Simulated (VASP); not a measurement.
Here is a VASP 6.6.1 calculation.

INCAR

```
SYSTEM = VN2
PREC = Accurate
ENCUT = 600
EDIFF = 1E-6
ISMEAR = 0
SIGMA = 0.1
LREAL = .False.
LASPH = .True.
NELM = 120
ALGO = Normal
ISIF = 2
LWAVE = .False.
LCHARG = .True.
GGA = PE
LELF = .True.
LVHAR = .True.
NBANDS = 32
GGA_COMPAT = .False.
```

The input KPOINTS:

```
regular mesh
0
Gamma
  6 6 6
  0 0 0
```

POSCAR

```
VN2
1.0
   -2.1920233894      2.1991763020      2.4806609728
    2.1557280436     -2.2182887917      2.4658272371
    2.1603039889      2.1865693912     -2.4971605363
V N
2 4
Direct
    0.2165747823      0.2259589149     -0.0436031230
    0.7353071408      0.7427617919     -0.0219732830
    0.1090856213      0.6117064723      0.7149910223
    0.6278490866      0.8840616273      0.4931152238
    0.8668584183      0.3589550303      0.2489834125
    0.3663228169      0.1069604857      0.4991519374
```

Potentials or basis: VASP PAW PBE potentials, release 64 (V_sv, N).

Command:

```sh
$ cat potpaw_PBE.64/V_sv/POTCAR potpaw_PBE.64/N/POTCAR > POTCAR
$ mpirun -np 1 vasp_std > vasp.out
```

(1) Predict the band gap on the k mesh.

(2) What does it give for the pressure?

(3) Predict the largest force.

Results:

(1) zero (bands 23 and 24 overlap by 0.39 eV).

(2) -3.9 GPa.

(3) 2.935 eV/Å.

Caveat: the stress differs along the axes, from -9 to 4 GPa; the run has no spin polarisation; forces of over 1 eV/Å act on the atoms, so gaps and moduli don't describe the material at rest.

The PBE single point behind this (6 atoms in its input) took 3.7 min on one MPI rank of Intel Xeon 8481C. The host was shared with other jobs, which can slow a run.
